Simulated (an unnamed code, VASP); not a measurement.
**One calculation of SnO2, two programs**

```
CELL_PARAMETERS angstrom
4.73800 0.00000 0.00000
0.00000 4.73800 0.00000
0.00000 0.00000 3.18650
ATOMIC_POSITIONS crystal
Sn 0.00000 0.00000 0.00000
Sn 0.50000 0.50000 0.50000
O 0.30561 0.30561 0.00000
O 0.19439 0.80561 0.50000
O 0.69439 0.69439 0.00000
O 0.80561 0.19439 0.50000
```

Alike in both runs: functional r2SCAN; k mesh 6 × 6 × 8; occupations gaussian, width 0.02 eV; no spin polarisation.

The unnamed code relaxed the structure, and its values are those at the end. VASP's run is a single point on that final structure, the one shown.

|  | VASP | unnamed code |
| --- | --- | --- |
| version | VASP 6.6.1 | unnamed code |
| potentials or method | VASP PAW PBE potentials, release 64 (Sn_d, O) | scalar-relativistic, plane waves, PAW |
| plane-wave cutoff (eV) | 660 | 500 |
| valence electrons in the cell | 52 | 52 |

The unnamed code gave:

| Property | Result |
| --- | --- |
| gap on the k mesh at the Fermi level (eV) | 1.93 |
| least direct gap on the mesh (eV) | 1.93 |
| pressure (GPa) | 3.0 |
| rms of the force components (eV/Å) | 0.000 |

Problem. Which values does VASP return?

Solution. gap on the k mesh at the Fermi level (eV): 1.96; least direct gap on the mesh (eV): 1.96; pressure (GPa): 3.9; rms of the force components (eV/Å): 0.013.

VASP's potentials were made for PBE, not for r2SCAN. The unnamed code's warnings: stress scf threshold loose.

Time and hardware:

- unnamed code: 19 s of wall time on 2 threads of an Intel Xeon 6975P-C (Granite Rapids), started by `dft run input.yaml --threads 2 --pin off --max-ram 5120MiB --backend cpu --events-out ev --progress --plain --runs-dir out`.

Each run was timed once on a shared host, so it is rough. The unnamed code's time covers its whole relaxation, of 4 steps. The unnamed code was a development build.
